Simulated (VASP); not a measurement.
A run of VASP 6.6.1 is set up as follows.

The input INCAR:

```
PREC = Accurate
ENCUT = 500
EDIFF = 1E-6
ISMEAR = -1
SIGMA = 0.05
LREAL = F
LASPH = T
NELM = 120
ALGO = Normal
ISIF = 2
LWAVE = F
LCHARG = F
GGA = PS
NBANDS = 16
GGA_COMPAT = F
```

File KPOINTS:

```
Automatic mesh
0
Gamma
  11 11 6
```

Contents of POSCAR:

```
Ir
1.0
    2.7513778900      0.0000000000      0.0000000000
   -1.3756889450      2.3827631482      0.0000000000
    0.0000000000      0.0000000000      4.4622900000
Ir
2
Direct
    0.6666666667      0.3333333333      0.7500000000
    0.3333333333      0.6666666667      0.2500000000
```

Potentials or basis: VASP PAW PBE potentials, release 64 (Ir).

Launch:

```bash
$ cat potpaw_PBE.64/Ir/POTCAR > POTCAR
$ mpirun -np 1 vasp_std > vasp.out
```

(1) Estimate the band gap on the k mesh.

(2) What does it give for the pressure?

Answers

(1) zero (bands 9 and 10 overlap by 3.09 eV).

(2) -11.6 GPa.

Caveat: the cell stands under tension; the PAW data sets were made with another functional, which shifts forces and pressure a little; spin-orbit coupling is left out, which moves the levels of the heavy elements.

Run time: the PBEsol single point behind this (2 atoms in its input) took 17 s (wall time) on one MPI rank of Intel Xeon Platinum 8259CL (Skylake/Cascade Lake). The host was shared with other jobs, which can slow a run.
